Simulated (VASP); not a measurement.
Here is a VASP 6.6.1 calculation.

The input INCAR:

```
ALGO = Normal
EDIFF = 1E-6
ENCUT = 520
GGA = PS
ISIF = 2
ISMEAR = -1
LASPH = T
LCHARG = T
LELF = T
LREAL = Auto
LVHAR = T
LWAVE = F
NBANDS = 86
NELM = 80
PREC = Accurate
SIGMA = 0.05
```

The input KPOINTS:

```
k-points
0
Gamma
  2 2 1
```

The input POSCAR:

```
Si15C
1.0
   10.6025210000      0.0000000000      0.0000000000
    0.0000000000     10.6025210000      0.0000000000
    0.0000000000      0.0000000000      5.3012600000
Si C
30 2
Direct
    0.0027720000      0.9923850000      0.0098960000
    0.0021990000      0.4837650000      0.9941930000
    0.5053450000      0.9947600000      0.0042850000
    0.5081430000      0.4956910000      0.0116650000
    0.1347490000      0.1246700000      0.2441430000
    0.1168730000      0.6308420000      0.2523190000
    0.6198930000      0.1048880000      0.2484370000
    0.6206740000      0.6257480000      0.2656000000
    0.2497340000      0.2395110000      0.0125950000
    0.2500960000      0.7498520000      0.0038310000
    0.7599580000      0.2509400000      0.0250490000
    0.3840740000      0.3703630000      0.2457250000
    0.3650240000      0.8742700000      0.2487320000
    0.8874660000      0.3658080000      0.2500170000
    0.8656730000      0.8704270000      0.2347390000
    0.2563770000      0.0049770000      0.4935790000
    0.2499520000      0.4990670000      0.5067460000
    0.7409300000      0.0200870000      0.4986640000
    0.7499610000      0.4968720000      0.4825290000
    0.3638330000      0.1242100000      0.7542030000
    0.3788940000      0.6241080000      0.7371250000
    0.8610920000      0.1246660000      0.7298290000
    0.8793960000      0.6134760000      0.7490170000
    0.9995090000      0.7485090000      0.4917160000
    0.4972680000      0.2392990000      0.4981250000
    0.5015570000      0.7442270000      0.5090120000
    0.1315290000      0.3736340000      0.7362700000
    0.1239470000      0.8631330000      0.7424880000
    0.6213110000      0.3796440000      0.7258590000
    0.6152500000      0.8692860000      0.7567570000
    0.7463820000      0.7500960000      0.0120940000
    0.0027650000      0.2592020000      0.4800740000
```

Potentials or basis: VASP PAW PBE potentials, release 64 (Si, C).

Run with:

```sh
$ cat potpaw_PBE.64/Si/POTCAR potpaw_PBE.64/C/POTCAR > POTCAR
$ mpirun -np 1 vasp_std > vasp.out
```

Task: Estimate the pressure.

Result: 4.2 GPa.

Task: What does it give for the band gap on the k mesh?

Result: 0.08 eV.

Forces in eV/Å, atoms in the order of the input:
```
Si  -0.449  0.612 -1.421
Si   0.613  1.676  0.077
Si  -2.707 -0.700 -1.079
Si  -0.402  0.818 -1.285
Si  -3.861  0.265  2.381
Si   1.055 -2.161 -1.135
Si  -0.579  4.028 -1.381
Si   2.258  1.148 -2.729
Si   0.665  2.783 -1.311
Si  -0.133 -1.092 -0.748
Si  -2.252 -1.075 -1.762
Si  -1.303  0.215  0.418
Si   1.964  0.004  0.189
Si   1.422 -0.760  3.041
Si  -2.014 -0.924 -0.412
Si  -1.556 -1.269  0.951
Si   0.587  0.511 -1.751
Si   0.716 -5.263  0.636
Si   1.196 -0.079  0.284
Si   2.124 -0.514  0.422
Si  -0.443 -0.937  2.226
Si   4.278  2.549  1.639
Si  -1.517  1.509  0.937
Si  -1.940  0.392  0.780
Si   0.279  0.012  0.347
Si  -0.897  1.383 -1.050
Si  -1.975 -2.774 -0.768
Si   0.506  1.741 -0.090
Si   0.573 -1.189  1.246
Si   3.527 -0.617  1.009
C   -0.080  0.070  0.017
C    0.344 -0.361  0.323
```

Caveat: the k points lie up to 1.19 Å⁻¹ apart, too coarse for converged energies, forces and pressures; the PAW data sets were made with another functional, which shifts forces and pressure a little. A k mesh can miss the band edges.

Run time: the PBEsol single point behind this (32 atoms in its input) took 3.1 min of wall time on one MPI rank of Intel Xeon 6975P-C (Granite Rapids). The host was shared with other jobs.
